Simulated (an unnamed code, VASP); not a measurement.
Two plane-wave programs on InAs

```
In As
1.0
     4.29774    0.00000    0.00000
     0.00000    7.04910    0.00000
     0.00000    0.00000   30.12847
In As
10 10
Direct
  0.50000 0.94433 0.25245
  0.00000 0.52004 0.27064
  0.00000 0.00517 0.35741
  0.50000 0.50765 0.39638
  0.50000 0.00477 0.48021
  0.00000 0.50477 0.51979
  0.00000 0.00765 0.60362
  0.50000 0.50517 0.64260
  0.50000 0.02004 0.72936
  0.00000 0.44433 0.74755
  0.50000 0.60478 0.22332
  0.00000 0.13546 0.27416
  0.00000 0.62966 0.35502
  0.50000 0.13242 0.39801
  0.50000 0.63072 0.47898
  0.00000 0.13072 0.52102
  0.00000 0.63242 0.60199
  0.50000 0.12966 0.64498
  0.50000 0.63546 0.72584
  0.00000 0.10478 0.77668
```

Alike in both runs: functional PBEsol; k mesh 4 × 3 × 1; occupations gaussian, width 0.03 eV; no spin polarisation.

The unnamed code relaxed the structure, and its values are those at the end. VASP's run is a single point on that final structure, the one shown.

```csv
,VASP,unnamed code
version,VASP 6.6.1,unnamed code
potentials or method,"VASP PAW PBE potentials, release 64 (In_d, As)","scalar-relativistic, plane waves, PAW"
plane-wave cutoff (eV),400,420
valence electrons in the cell,180,280
```

|  | VASP | unnamed code | unnamed code less VASP |
| --- | --- | --- | --- |
| gap on the k mesh at the Fermi level (eV) | 0.29 | 0.29 | +0.001 |
| least direct gap on the mesh (eV) | 0.29 | 0.29 | +0.001 |
| rms of the force components (eV/Å) | 0.007 | 0.004 | -0.0028 |

VASP's potentials were made for PBE, not for PBEsol, and the unnamed code warns of the same on its side. VASP's potentials hold 180 valence electrons a cell and the unnamed code's 280, so a difference there can come from the potentials and not from the codes.

Time and hardware:

|  | unnamed code | VASP |
| --- | --- | --- |
| wall time | 24 s | not given |
| run on | 2 threads | 1 core |
| processor | AMD EPYC 7R13 (Zen 3) | AMD EPYC 7R43 (Zen 3) |
| GPUs | 1 NVIDIA H100 GPU | none |
| launch command | not recorded | `mpirun -np 1 vasp_std > vasp.out` |

Each time is that of a single run on a shared host, so it is rough. The unnamed code's time covers its whole relaxation, of 7 steps. The unnamed code was a development build. These times show the scale of the cost.
